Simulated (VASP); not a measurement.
# Pd in VASP: further runs

Pd is run at these levels: PBE; tasks: relaxation of the atoms, single point.

Everything below comes from runs of VASP 6.6.1. Logs are shortened: lines on timing, memory, paths and dates and some standing lists are left out, and cuts for length are marked.

**1. The cell of the first run**

The cell holds a slab with vacuum, 3 atoms: a = 2.790 Å, b = 2.790 Å, c = 20.555 Å, α = 90.00°, β = 90.00°, γ = 120.00°.

**2. Relaxation of the atoms, PBE**

File INCAR:

```
SYSTEM = Pd
PREC = Accurate
ENCUT = 520
EDIFF = 1E-6
ISMEAR = -1
SIGMA = 0.08
LREAL = .False.
LASPH = .True.
NELM = 80
ALGO = Normal
ISIF = 2
LWAVE = .False.
LCHARG = .False.
LDIPOL = .True.
IDIPOL = 3
DIPOL = 0.5 0.5 0.500
GGA = PE
IBRION = 2
NSW = 32
EDIFFG = -0.01
```

File KPOINTS:

```
regular mesh
0
Gamma
  17 17 1
  0 0 0
```

File POSCAR:

```
Pd
1.0
    2.7896894615      0.0000000000      0.0000000000
   -1.3948447308      2.4159419423      0.0000000000
    0.0000000000      0.0000000000     20.5555000000
Pd
3
Direct
    0.1666666667      0.3333333333      0.3894152467
    0.5000000000      1.0000000000      0.5000000027
    0.8333333333      0.6666666667      0.6105847502
```

Potentials or basis: VASP PAW PBE potentials, release 64 (Pd).

Run with:

```sh
> cat potpaw_PBE.64/Pd/POTCAR > POTCAR
> mpirun -np 1 vasp_std > vasp.out
```

OUTCAR:

```text
SYSTEM = Pd
   PREC = Accurate
   ENCUT = 520
   EDIFF = 1E-6
   ISMEAR = -1
   LREAL = .False.
   LASPH = .True.
   NELM = 80
   ISIF = 2
   GGA = PE
   IBRION = 2
   NSW = 32
   EDIFFG = -0.01

 ion  position               nearest neighbor table
   1  0.167  0.333  0.389-   2 2.79   2 2.79   2 2.79
   2  0.500  0.000  0.500-   3 2.79   3 2.79   3 2.79   1 2.79   1 2.79   1 2.79
   3  0.833  0.667  0.611-   2 2.79   2 2.79   2 2.79

  LATTYP: Found a hexagonal cell.
 ALAT       =     2.7896894615
 C/A-ratio  =     7.3683828554

  Lattice vectors:

 A1 = (   2.7896894615,   0.0000000000,   0.0000000000)
 A2 = (  -1.3948447308,   2.4159419423,   0.0000000000)
 A3 = (   0.0000000000,   0.0000000000,  20.5555000000)

Analysis of symmetry for initial positions (statically):
=====================================================================
 Subroutine PRICEL returns:
 Original cell was already a primitive cell.

 Routine SETGRP: Setting up the symmetry group for a
 hexagonal supercell.

 Subroutine GETGRP returns: Found 12 space group operations
 (whereof  4 operations were pure point group operations)
 out of a pool of 24 trial point group operations.

The static configuration has the point symmetry C_2h.
 The point group associated with its full space group is D_3d.

Analysis of symmetry for dynamics (positions and initial velocities):
=====================================================================
 Subroutine PRICEL returns:
 Original cell was already a primitive cell.

 Routine SETGRP: Setting up the symmetry group for a
 hexagonal supercell.

 Subroutine GETGRP returns: Found 12 space group operations
 (whereof  4 operations were pure point group operations)
 out of a pool of 24 trial point group operations.

The dynamic configuration has the point symmetry C_2h.
 The point group associated with its full space group is D_3d.

 Subroutine INISYM returns: Found 12 space group operations
 (whereof  4 operations are pure point group operations),
 and found     1 'primitive' translations

----------------------------------------------------------------------------------------

                                     Primitive cell

  volume of cell :     138.5385

  direct lattice vectors                    reciprocal lattice vectors
     2.789689462  0.000000000  0.000000000     0.358462837  0.206958616  0.000000000
    -1.394844731  2.415941942  0.000000000     0.000000000  0.413917231  0.000000000
     0.000000000  0.000000000 20.555500000     0.000000000  0.000000000  0.048648780

  length of vectors
     2.789689462  2.789689462 20.555500000     0.413917231  0.413917231  0.048648780

  position of ions in fractional coordinates (direct lattice)
     0.166666667  0.333333333  0.389415247
     0.500000000  0.000000000  0.500000003
     0.833333333  0.666666667  0.610584750

  ion indices of the primitive-cell ions
   primitive index   ion index
                 1           1
                 2           2
                 3           3

----------------------------------------------------------------------------------------

 KPOINTS: regular mesh

Automatic generation of k-mesh.
 Grid dimensions read from file:
 generate k-points for:   17   17    1

 Generating k-lattice:

  Cartesian coordinates                     Fractional coordinates (reciprocal lattice)
     0.021086049  0.012174036  0.000000000     0.058823529  0.000000000  0.000000000
     0.000000000  0.024348072  0.000000000     0.000000000  0.058823529  0.000000000
     0.000000000  0.000000000  0.048648780     0.000000000  0.000000000  1.000000000

  Length of vectors
     0.024348072  0.024348072  0.048648780

  Shift w.r.t. Gamma in fractional coordinates (k-lattice)
     0.000000000  0.000000000  0.000000000

 Subroutine IBZKPT returns following result:
 ===========================================

 Found     33 irreducible k-points:

 Following reciprocal coordinates:
            Coordinates               Weight
  0.000000  0.000000  0.000000      1.000000
  0.058824  0.000000  0.000000      6.000000
  0.117647  0.000000  0.000000      6.000000
  0.176471 -0.000000  0.000000      6.000000
  0.235294  0.000000  0.000000      6.000000
  0.294118  0.000000  0.000000      6.000000
[... 16 lines left out ...]
  0.411765  0.117647  0.000000     12.000000
  0.176471  0.176471  0.000000      6.000000
 [... further k-points ...]
   k-points           NKPTS =     33   k-points in BZ     NKDIM =     33   number of bands    NBANDS=     19
   number of dos      NEDOS =    301   number of ions     NIONS =      3
   total plane-waves  NPLWV =  92160
   dimension x,y,z NGX =    24 NGY =   24 NGZ =  160
   dimension x,y,z NGXF=    48 NGYF=   48 NGZF=  320
   ions per type =               3
   NGX,Y,Z   is equivalent  to a cutoff of  14.30, 14.30, 12.94 a.u.
   NGXF,Y,Z  is equivalent  to a cutoff of  28.60, 28.60, 25.88 a.u.
 SYSTEM =  Pd
   PREC   = accura    normal or accurate (medium, high low for compatibility)
   ISTART =      0    job   : 0-new  1-cont  2-samecut
   ICHARG =      2    charge: 1-file 2-atom 10-const
   ISPIN  =      1    spin polarized calculation?
   LNONCOLLINEAR =      F non collinear calculations
   LSORBIT =      F    spin-orbit coupling
   LASPH  =      T    aspherical Exc in radial PAW
   ENCUT  =  520.0 eV  38.22 Ry    6.18 a.u.   5.19  5.19 38.22*2*pi/ulx,y,z
   NELM   =     80;   NELMIN=  2; NELMDL= -5     # of ELM steps
   EDIFF  = 0.1E-05   stopping-criterion for ELM
   LREAL  =      F    real-space projection
   EDIFFG = -.1E-01   stopping-criterion for IOM
   NSW    =     32    number of steps for IOM
   IBRION =      2    ionic relax: 0-MD 1-quasi-New 2-CG
   NFREE  =      1    steps in history (QN), initial steepest desc. (CG)
   ISIF   =      2    stress and relaxation
   ISYM   =      2    0-nonsym 1-usesym 2-fastsym
   POTIM  = 0.5000    time-step for ionic-motion
   TEBEG  =    0.0;   TEEND  =   0.0 temperature during run
   PSTRESS=    0.0 pullay stress
   NELECT =      30.0000    total number of electrons
   NUPDOWN=      -1.0000    fix difference up-down
   EMIN   =  10.00;   EMAX   =-10.00  energy-range for DOS
   EFERMI =   0.00;   METHOD = LEGACY
   ISMEAR =    -1;   SIGMA  =   0.08  broadening in eV -4-tet -1-fermi 0-gaus
   EFERMI_NEDOS =   21; number of points for ismear=-14 and -15
   IALGO  =     38    algorithm
   IMIX   =      4    mixing-type and parameters
     AMIX     =   0.40;   BMIX     =  1.00
     AMIX_MAG =   1.60;   BMIX_MAG =  1.00
  volume/ion in A,a.u.               =      46.18       311.63
  Fermi-wavevector in a.u.,A,eV,Ry     =   0.983087  1.857764 13.149477  0.966459
  Thomas-Fermi vector in A             =   2.114218
   LORBIT       =      0    0 simple, 1 ext, 2 COOP (PROOUT), +10 PAW based schemes
   GGA     = PE    functional components
   LHFCALC =     F    Hartree Fock is set to
   AEXX    =    0.0000 exact exchange contribution
   IVDW    =     0    specifies the selected vdW correction
   LEPSILON=     F    determine dielectric tensor
   LRPA    =     F    only Hartree local field effects (RPA)
 conjugate gradient relaxation of ions
 non-spin polarized calculation
  energy-cutoff  :      520.00
  volume of cell :      138.54
 maximum number of plane-waves:      3767
 NGX is ok and might be reduce to    24

 dipolmoment           0.000000      0.000000     -0.000000 electrons x Angstroem

--------------------------------------- Ionic step        1  -------------------------------------------

 number of electron      30.0000004 magnetization

 Free energy of the ion-electron system (eV)
  ---------------------------------------------------
  ext. energy  EPLUGINS =         0.00000000
  ---------------------------------------------------
  free energy    TOTEN  =       -14.57954520 eV

  energy without entropy =      -14.42243943  energy(sigma->0) =      -14.50099232

------------------------ aborting loop because EDIFF is reached ----------------------------------------

  FORCE on cell =-STRESS in cart. coord.  units (eV):
  Direction    XX          YY          ZZ          XY          YZ          ZX
  --------------------------------------------------------------------------------------
  -------------------------------------------------------------------------------------
  Total       -1.9787184     -1.9787184     -0.0919365      0.0000000      0.0000000     -0.0000000
  in kB      -22.8835905    -22.8835905     -1.0632324      0.0000000      0.0000000     -0.0000000
  external PRESSURE =     -15.6101378 kB  Pullay stress =       0.0000000 kB

 VOLUME and BASIS-vectors are now :
 -----------------------------------------------------------------------------
  energy-cutoff  :      520.00
  volume of cell :      138.54
      direct lattice vectors                 reciprocal lattice vectors
     2.789689462  0.000000000  0.000000000     0.358462837  0.206958616  0.000000000
    -1.394844731  2.415941942  0.000000000     0.000000000  0.413917231  0.000000000
     0.000000000  0.000000000 20.555500000     0.000000000  0.000000000  0.048648780
[... 38 lines left out ...]
 POSITION                                       TOTAL-FORCE (eV/Angst)
 -----------------------------------------------------------------------------------
      0.00000      0.80531      8.00536        -0.000000     -0.000000      0.013338
     -0.00000      2.41594     10.27775         0.000000     -0.000000      0.000000
      1.39484      1.61063     12.55014         0.000000      0.000000     -0.013338
 -----------------------------------------------------------------------------------
    total drift:                                0.000000     -0.000000      0.000006

  FREE ENERGIE OF THE ION-ELECTRON SYSTEM (eV)
  ---------------------------------------------------
  free  energy   TOTEN  =       -14.5795656423 eV

  energy  without entropy=      -14.4224309721  energy(sigma->0) =      -14.50099831

--------------------------------------- Ionic step        3  -------------------------------------------

 number of electron      30.0000005 magnetization

 dipolmoment           0.000000      0.000000      0.000000 electrons x Angstroem

 Free energy of the ion-electron system (eV)
  ---------------------------------------------------
  ext. energy  EPLUGINS =         0.00000000
  ---------------------------------------------------
  free energy    TOTEN  =       -14.57959697 eV

  energy without entropy =      -14.42235354  energy(sigma->0) =      -14.50097525

 E-fermi :  -0.4267     XC(G=0):  -5.1017

 val. band max:       -0.4332605377   @ k =   0.3529   0.0588   0.0000
 cond. band min:      -0.4231199708   @ k =   0.4118   0.1765   0.0000
 fundamental gap:      0.0101405670
 Fermi energy:        -0.4266939839

 k-point     1 :       0.0000    0.0000    0.0000
  band No.  band energies     occupation
      1      -6.5186      2.00000
      2      -5.2060      2.00000
      3      -5.1499      2.00000
      4      -2.9976      2.00000
      5      -2.9560      2.00000
      6      -2.9560      2.00000
[... 11 lines left out ...]
     18      -0.3254      0.43978
     19       1.1339      0.00000
[... 485 lines left out ...]
 k-point    24 :       0.1765    0.1765    0.0000
  band No.  band energies     occupation
      1      -4.5651      2.00000
      2      -4.1758      2.00000
      3      -3.9274      2.00000
      4      -3.9087      2.00000
      5      -3.3038      2.00000
      6      -3.1963      2.00000
[... 11 lines left out ...]
     18       2.7366      0.00000
     19       5.3100      0.00000

 [... further k-points ...]

------------------------ aborting loop because EDIFF is reached ----------------------------------------

 vacuum level on the upper side and lower side of the slab       (xc-potential included)        -0.010        -0.011

  FORCE on cell =-STRESS in cart. coord.  units (eV):
  Direction    XX          YY          ZZ          XY          YZ          ZX
  --------------------------------------------------------------------------------------
  -------------------------------------------------------------------------------------
  Total       -1.9469346     -1.9469346     -0.0310175      0.0000000      0.0000000      0.0000000
  in kB      -22.5160156    -22.5160156     -0.3587128      0.0000000      0.0000000      0.0000000
  external PRESSURE =     -15.1302480 kB  Pullay stress =       0.0000000 kB

 VOLUME and BASIS-vectors are now :
 -----------------------------------------------------------------------------
  energy-cutoff  :      520.00
  volume of cell :      138.54
      direct lattice vectors                 reciprocal lattice vectors
     2.789689462  0.000000000  0.000000000     0.358462837  0.206958616  0.000000000
    -1.394844731  2.415941942  0.000000000     0.000000000  0.413917231  0.000000000
     0.000000000  0.000000000 20.555500000     0.000000000  0.000000000  0.048648780

 POSITION                                       TOTAL-FORCE (eV/Angst)
 -----------------------------------------------------------------------------------
      0.00000      0.80531      8.00755         0.000000     -0.000000      0.002323
      1.39484      0.00000     10.27775         0.000000      0.000000      0.000000
      1.39484      1.61063     12.54795        -0.000000     -0.000000     -0.002323
 -----------------------------------------------------------------------------------
    total drift:                                0.000000     -0.000000      0.000006

  FREE ENERGIE OF THE ION-ELECTRON SYSTEM (eV)
  ---------------------------------------------------
  free  energy   TOTEN  =       -14.5795969676 eV

  energy  without entropy=      -14.4223535369  energy(sigma->0) =      -14.50097525

 reached required accuracy - stopping structural energy minimisation

 vacuum level on the upper side and lower side of the slab         4.762         4.762
```

Wall time 3.5 min (1 thread of Intel Xeon Platinum 8488C (Sapphire Rapids), shared host); peak memory 0.32 GiB.

Results:

```yaml
Free_energy: -14.5796 eV
Energy_gained_by_relaxing: 0.0 meV/atom
Ionic_steps: 3
Band_gap_on_the_k_mesh: zero (bands 15 and 16 overlap by 0.83 eV)
```

Forces on the atoms (eV/Å):
```
Pd   0.000  0.000  0.002
Pd   0.000  0.000  0.000
Pd   0.000  0.000 -0.002
```

Final structure:
```
Pd
1.0
     2.78969    0.00000    0.00000
    -1.39484    2.41594    0.00000
     0.00000    0.00000   20.55550
Pd
3
Direct
  0.16667 0.33333 0.38956
  0.50000 0.00000 0.50000
  0.83333 0.66667 0.61044
```

**3. Single point, PBE**

File INCAR:

```
PREC = Accurate
ENCUT = 400
EDIFF = 1E-6
ISMEAR = -1
SIGMA = 0.08
LREAL = False
LASPH = True
NELM = 120
ALGO = Normal
ISIF = 2
LWAVE = False
LCHARG = True
LDIPOL = True
IDIPOL = 3
DIPOL = 0.5 0.5 0.500
GGA = PE
LELF = True
LVHAR = True
LVACPOTAV = True
NBANDS = 22
EFIELD = -0.3
GGA_COMPAT = False
NELMDL = -8
```

File KPOINTS:

```
Automatic mesh
0
Gamma
  17 17 1
```

POSCAR is that of step 2.

Potentials or basis: VASP PAW PBE potentials, release 64 (Pd).

Run with:

```sh
> cat potpaw_PBE.64/Pd/POTCAR > POTCAR
> mpirun -np 1 vasp_std > vasp.out
```

Run time: 82 s. Hardware: 1 thread of Intel Xeon 8481C, shared host; peak memory 0.22 GiB.

Results (log left out):

```yaml
Free_energy: -14.5914 eV
Largest_force: 0.012 eV/Å
Band_gap_on_the_k_mesh: zero (bands 15 and 16 overlap by 0.83 eV)
```

Forces in eV/Å, atoms in the order of the input:
```
Pd   0.000  0.000  0.011
Pd   0.000  0.000  0.000
Pd   0.000  0.000 -0.012
```

Levels at points of the mesh, in eV from the Fermi level:
```tsv
k point	band 12	band 13	band 14	band 15	band 16	band 17	band 18	band 19
(0.00, 0.00, 0.00)	-1.05	-1.05	-0.59	-0.59	-0.09	-0.09	0.10	1.56
```
